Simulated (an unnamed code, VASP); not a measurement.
**One calculation of Rh6N, two programs**

Contents of INCAR:

```
  ALGO = Normal
  DIPOL = 0.5 0.5 0.295
  EDIFF = 1E-6
  ENCUT = 520
  GGA = PE
  IDIPOL = 3
  ISIF = 2
  ISMEAR = 0
  IVDW = 12
  LASPH = True
  LCHARG = True
  LDIPOL = True
  LELF = True
  LREAL = False
  LVACPOTAV = True
  LVHAR = True
  LWAVE = False
  NBANDS = 108
  NELM = 80
  PREC = Accurate
  SIGMA = 0.1
```

Contents of KPOINTS:

```
k-points
0
Gamma
  5 5 1
```

The input POSCAR:

```
Rh6N
1.0
    5.3650160441      0.0000000000      0.0000000000
    0.0000000000      5.3650160441      0.0000000000
    0.0000000000      0.0000000000     22.4874012803
Rh N
12 2
Direct
    0.2500000000      0.2500000000      0.1778773790
    0.2500000000      0.7500000000      0.1778773790
    0.7500000000      0.2500000000      0.1778773790
    0.7500000000      0.7500000000      0.1778773790
    0.0000000000      0.0000000000      0.2598726471
    0.0000000000      0.5000000000      0.2598726471
    0.5000000000      0.0000000000      0.2598726471
    0.5000000000      0.5000000000      0.2598726471
    0.2500000000      0.2500000000      0.3418536977
    0.2500000000      0.7500000000      0.3418536977
    0.7500000000      0.2500000000      0.3418536977
    0.7500000000      0.7500000000      0.3418536977
    0.2500000000      0.2500000000      0.4797086665
    0.2500000000      0.2500000000      0.5286249457
```

Input for the unnamed code:

```yaml
crystal:
  lattice:
    - [5.3650160441, 0.0, 0.0]
    - [0.0, 5.3650160441, 0.0]
    - [0.0, 0.0, 22.4874012803]
  atoms:
    - { symbol: Rh, position: [0.25, 0.25, 0.177877379] }
    - { symbol: Rh, position: [0.25, 0.75, 0.177877379] }
    - { symbol: Rh, position: [0.75, 0.25, 0.177877379] }
    - { symbol: Rh, position: [0.75, 0.75, 0.177877379] }
    - { symbol: Rh, position: [0.0, 0.0, 0.2598726471] }
    - { symbol: Rh, position: [0.0, 0.5, 0.2598726471] }
    - { symbol: Rh, position: [0.5, 0.0, 0.2598726471] }
    - { symbol: Rh, position: [0.5, 0.5, 0.2598726471] }
    - { symbol: Rh, position: [0.25, 0.25, 0.3418536977] }
    - { symbol: Rh, position: [0.25, 0.75, 0.3418536977] }
    - { symbol: Rh, position: [0.75, 0.25, 0.3418536977] }
    - { symbol: Rh, position: [0.75, 0.75, 0.3418536977] }
    - { symbol: "N", position: [0.25, 0.25, 0.4797086665] }
    - { symbol: "N", position: [0.25, 0.25, 0.5286249457] }
basis:
  ecutwfc: 420
kpoints:
  mp_grid: { grid: [5, 5, 1] }
hamiltonian:
  xc: pbe
  pseudopotentials: { kind: paw, paw: { folder: soft_1 } }
  dispersion: d3bj
scf:
  occupations: { method: gaussian, width: 0.1 }
output:
  forces: true
  eigenvalues: true
efield:
  axis: 3
  dipole_correction: true
  ramp_width: 0.04
```

Alike in both runs: task single point; functional PBE; dispersion D3(BJ); k mesh 5 × 5 × 1; occupations gaussian, width 0.1 eV; no spin polarisation.

|  | VASP | unnamed code |
| --- | --- | --- |
| version | VASP 6.6.1 | unnamed code |
| potentials or method | VASP PAW PBE potentials, release 64 (Rh_pv, N) | scalar-relativistic, plane waves, PAW |
| plane-wave cutoff (eV) | 520 | 420 |
| valence electrons in the cell | 190 | 214 |

|  | VASP | unnamed code | unnamed code less VASP |
| --- | --- | --- | --- |
| gap on the k mesh at the Fermi level (eV) | none | none | - |
| rms of the force components (eV/Å) | 0.485 | 0.098 | -0.3863 |
| work function, face that differs most (eV) | 4.93 | 4.93 | +0.002 |

Atom by atom the forces differ by 0.391 eV/Å (rms over components). A gap of «none» marks a metal or a gap that the smearing closes. One of these differences is far larger than is usual between the two programs; its cause wasn't traced. VASP's potentials hold 190 valence electrons a cell and the unnamed code's 214, so a difference there can come from the potentials and not from the codes.

Noted on VASP's run: the standard files for N, O and F lose accuracy on very short bonds.

Time and hardware:

|  | unnamed code | VASP |
| --- | --- | --- |
| wall time | 36 s | not given |
| run on | 2 threads | 1 core |
| processor | Arm Neoverse V2 | virtual AMD Turin |
| launch command | `dft run input.yaml --threads 2 --pin off --max-ram 6144MiB --backend cpu --events-out ev --progress --plain --runs-dir out` | `mpirun -np 1 vasp_std > vasp.out` |

Each run was timed once on a shared host, so it is rough. A time includes anything else that the run computed. The unnamed code was a development build.
